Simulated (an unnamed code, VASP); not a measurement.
**W in VASP and in the unnamed code**

```xyz
7
Lattice="3.1835 0.0000 0.0000 0.0000 3.1835 0.0000 0.0000 0.0000 24.5506" Properties=species:S:1:pos:R:3 pbc="T T T"
W     1.5918    1.5918    7.6576
W     0.0000    0.0000    9.0722
W     1.5918    1.5918   10.6985
W     0.0000    0.0000   12.2753
W     1.5918    1.5918   13.8521
W     0.0000    0.0000   15.4785
W     1.5918    1.5918   16.8930
```

Alike in both runs: functional PBE; k mesh 11 × 11 × 1; occupations gaussian, width 0.1 eV; no spin polarisation.

The unnamed code relaxed the structure, and its values are those at the end. VASP's run is a single point on that final structure, the one shown.

```csv
,VASP,unnamed code
version,VASP 6.6.1,unnamed code
potentials or method,"VASP PAW PBE potentials, release 64 (W_sv)","scalar-relativistic, plane waves, PAW"
plane-wave cutoff (eV),520,420
valence electrons in the cell,98,98
```

The unnamed code gave:

```
gap on the k mesh at the Fermi level (eV) : none
rms of the force components (eV/Å)        : 0.001
```

Task: What did VASP give for the same quantities?

Result: gap on the k mesh at the Fermi level (eV): none; rms of the force components (eV/Å): 0.015.

A gap of «none» marks a metal or a gap that the smearing closes. With one functional, cell and mesh, what is left measures potentials, basis and numerics.

Spin-orbit coupling is off throughout.

Run times:

- unnamed code: 100 s of wall time on 2 threads of an Arm Neoverse V1, started by `dft run input.yaml --threads 2 --pin off --max-ram 5632MiB --backend cpu --events-out ev --progress --plain --runs-dir out`.

Each run was timed once on a host shared with other jobs, which can slow it. The unnamed code's time covers its whole relaxation, of 6 steps. The unnamed code was a development build. These times show the scale of the cost.
